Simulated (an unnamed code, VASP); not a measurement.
Two plane-wave programs on PtSe2

```
Se Pt
1.0
     3.70704    0.00000    0.00000
    -1.85352    3.21039    0.00000
     0.00000    0.00000   22.79816
Se Pt
4 2
Direct
  0.66667 0.33333 0.19738
  0.33333 0.66667 0.31358
  0.33333 0.00000 0.47631
  0.00000 0.33333 0.59251
  0.00000 0.00000 0.25548
  0.66667 0.66667 0.53441
```

Alike in both runs: task single point; functional PBE; dispersion D3(BJ); k mesh 9 × 9 × 1; occupations gaussian, width 0.05 eV; no spin polarisation.

|  | VASP | unnamed code |
| --- | --- | --- |
| version | VASP 6.6.1 | unnamed code |
| potentials or method | VASP PAW PBE potentials, release 64 (Se, Pt) | scalar-relativistic, plane waves, PAW |
| plane-wave cutoff (eV) | 520 | 420 |
| valence electrons in the cell | 44 | 100 |

```csv
,VASP,unnamed code,unnamed code less VASP
gap on the k mesh at the Fermi level (eV),1.03,1.04,+0.008
least direct gap on the mesh (eV),1.19,1.20,+0.009
rms of the force components (eV/Å),0.030,0.031,+0.0001
```

VASP's potentials hold 44 valence electrons a cell and the unnamed code's 100, so a difference there can come from the potentials and not from the codes.

Neither program's run includes spin-orbit coupling.

How long it took:

- unnamed code: 37 s of wall time on 2 threads of an Arm Neoverse V2, started by `dft run input.yaml --threads 2 --pin off --max-ram 6144MiB --backend cpu --events-out ev --progress --plain --runs-dir out`.

Each run was timed once on a host shared with other jobs, which can slow it. A time includes anything else that the run computed. The unnamed code was a development build.
